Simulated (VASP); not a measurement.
A run of VASP 6.6.1 is set up as follows.

INCAR

```
SYSTEM = GaAs
PREC     = Accurate       ! precision mode
ENCUT    = 500            ! plane-wave cutoff, eV
EDIFF    = 1E-6           ! SCF threshold, eV
ISMEAR   = 0              ! smearing method
SIGMA    = 0.02           ! smearing width, eV
LREAL    = .False.        ! projectors in reciprocal space
LASPH    = .True.         ! aspherical terms in the spheres
NELM     = 120            ! most SCF steps
ALGO     = Normal         ! electronic algorithm
ISIF     = 2              ! what is computed and relaxed
LWAVE    = .False.        ! write WAVECAR
LCHARG   = .False.        ! write CHGCAR
GGA      = PE             ! functional
NBANDS   = 16             ! bands
GGA_COMPAT= .False.
```

The input KPOINTS:

```
Automatic mesh
0
Gamma
  10 10 10
  0 0 0
```

POSCAR

```
GaAs
1.0
    0.0000000000      2.8438023897      2.8944927542
    2.8438023897      0.0000000000      2.8944927542
    2.8438023897      2.8438023897      0.0000000000
Ga As
1 1
Direct
    0.0000000000      0.0000000000      0.0000000000
    0.2500000000      0.2500000000      0.2500000000
```

Potentials or basis: VASP PAW PBE potentials, release 64 (Ga_d, As).

The run is started by

```sh
$ cat potpaw_PBE.64/Ga_d/POTCAR potpaw_PBE.64/As/POTCAR > POTCAR
$ mpirun -np 1 vasp_std > vasp.out
```

Estimate the band gap on the k mesh.

0.22 eV.

What does it give for the pressure?

0.9 GPa.

Stress tensor (GPa, compression positive):
```
1.29 0.00 0.00
0.00 1.29 0.00
0.00 0.00 0.23
```

Caveat: the cell differs from its parent crystal (strained cell); semilocal functionals underestimate gaps, and a narrow one can read as zero.

The PBE single point behind this (2 atoms in its input) took 43 s on one MPI rank of Intel Xeon 8481C. The host was shared with other jobs.
